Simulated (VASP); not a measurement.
Runs of VASP 6.6.1 on CuI. The structure is that of space group F-43m (No. 216), or close to it. The cells are those of the table. 

```tsv
task	cell	cutoff (eV)	gap on the mesh (eV)	pressure (GPa)
relaxation of cell and atoms	relaxed to -2 GPa from a = 4.259 Å, angles 60.0, 60.0, 90.0°, 2 atoms	600	1.52	-2.0
single point	a = 3.981 Å, angles 60.0, 60.0, 90.0°, 2 atoms	520	2.38	14.8
single point	a = 4.332 Å, angles 60.0, 60.0, 90.0°, 2 atoms	520	1.53	-2.0
single point	a = 4.202 Å, angles 60.0, 60.0, 90.0°, 2 atoms	520	1.80	(a)
single point	a = 4.095 Å, angles 60.0, 60.0, 90.0°, 2 atoms	520	2.06	(b)
single point	a = 4.047 Å, angles 60.0, 60.0, 90.0°, 2 atoms	520	2.19	9.9
relaxation of cell and atoms	relaxed to 2 GPa from a = 4.259 Å, angles 60.0, 60.0, 90.0°, 2 atoms	600	1.80	2.0
relaxation of cell and atoms	relaxed to 4 GPa from a = 4.259 Å, angles 60.0, 60.0, 90.0°, 2 atoms	600	1.92	4.0
```

Alike in all rows: level r2SCAN; potentials or basis VASP PAW PBE potentials, release 64 (Cu, I); no spin polarisation; k mesh 6 × 6 × 6; smearing gaussian 0.01 eV.

Question: Fill in the values left out.

Answer: (a) 1.9; (b) 6.9.

Caveats: the PAW data sets were made with another functional, which shifts forces and pressure a little; spin-orbit coupling is left out, which moves the levels of the heavy elements; the cell is relaxed towards a set pressure, so the run minimises the enthalpy, not the energy (at least some runs); the cell stands under pressure (at least some runs).

A k mesh can miss the band edges, and the runs leave out spin-orbit coupling on I.

Wall times with 2 atoms in the input: r2SCAN single point (5 runs), 25 to 62 s each; r2SCAN cell relaxation (3 runs), 1.9 to 6.4 min each. They ran on one MPI rank of AMD EPYC 7R13 (Zen 3) or Intel Xeon 8481C. Launch command: `mpirun -np 1 vasp_std > vasp.out`. Each time covers all that its run computed. The hosts were shared with other jobs, which can slow a run.
